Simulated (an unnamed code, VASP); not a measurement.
Si10C10Cl: VASP beside the unnamed code

```
Si C Cl
1.0
     6.16597    0.00000    0.00000
     0.00000    8.72000    0.00000
     0.00000    0.00000   21.66597
Si C Cl
20 20 2
Direct
  0.00000 0.00000 0.11539
  0.75000 0.25000 0.18654
  0.25000 0.25000 0.18654
  0.50000 0.00000 0.11539
  0.50058 0.00521 0.25671
  0.25222 0.25288 0.33159
  0.74851 0.25200 0.33235
  0.00010 0.00530 0.25668
  0.00263 0.02146 0.38833
  0.49883 0.02246 0.38887
  0.00000 0.50000 0.11539
  0.75000 0.75000 0.18654
  0.25000 0.75000 0.18654
  0.50000 0.50000 0.11539
  0.50186 0.50141 0.25807
  0.25151 0.75322 0.32572
  0.75090 0.74942 0.33051
  0.99807 0.50312 0.25649
  0.98887 0.52622 0.38901
  0.50975 0.50856 0.40152
  0.00000 0.37500 0.18654
  0.50000 0.37500 0.18654
  0.75000 0.12500 0.11539
  0.25000 0.12500 0.11539
  0.49902 0.37844 0.33104
  0.00163 0.37598 0.32959
  0.25035 0.12911 0.25828
  0.75024 0.12964 0.25863
  0.75144 0.11808 0.39891
  0.24992 0.12229 0.39806
  0.00000 0.87500 0.18654
  0.50000 0.87500 0.18654
  0.75000 0.62500 0.11539
  0.25000 0.62500 0.11539
  0.50097 0.87242 0.32818
  0.00101 0.87215 0.32754
  0.25029 0.62395 0.25761
  0.74944 0.62689 0.25787
  0.74914 0.62925 0.40073
  0.25121 0.62842 0.39885
  0.49153 0.39768 0.48566
  0.24414 0.76522 0.46178
```

Alike in both runs: task single point; functional LDA; k mesh 3 × 2 × 1; occupations gaussian, width 0.03 eV; no spin polarisation.

|  | VASP | unnamed code |
| --- | --- | --- |
| version | VASP 6.6.1 | unnamed code |
| potentials or method | VASP PAW LDA potentials, release 64 (Si, C, Cl) | scalar-relativistic, plane waves, PAW |
| plane-wave cutoff (eV) | 520 | 420 |
| valence electrons in the cell | 174 | 174 |

The unnamed code gave:

```
rms of the force components (eV/Å) : 0.755
```

Task: Which values does VASP return?

Result: rms of the force components (eV/Å): 0.748.

LDA's correlation is that of Perdew and Zunger in VASP and of Perdew and Wang (1992) in the unnamed code.

The k mesh is coarse, so the values compare programs but aren't converged.

How long it took:

|  | VASP | unnamed code |
| --- | --- | --- |
| wall time | not given | 12 s |
| run on | 1 core | 4 threads |
| processor | Intel Xeon 8259CL | Intel Xeon 6975P-C (Granite Rapids) |
| launch command | `mpirun -np 1 vasp_std > vasp.out` | `dft run input.yaml --threads 4 --pin off --max-ram 8192MiB --backend cpu --events-out ev --progress --plain --runs-dir out` |

Each time is that of a single run on a host shared with other jobs, which can slow it. A time includes anything else that the run computed. The unnamed code was a development build.
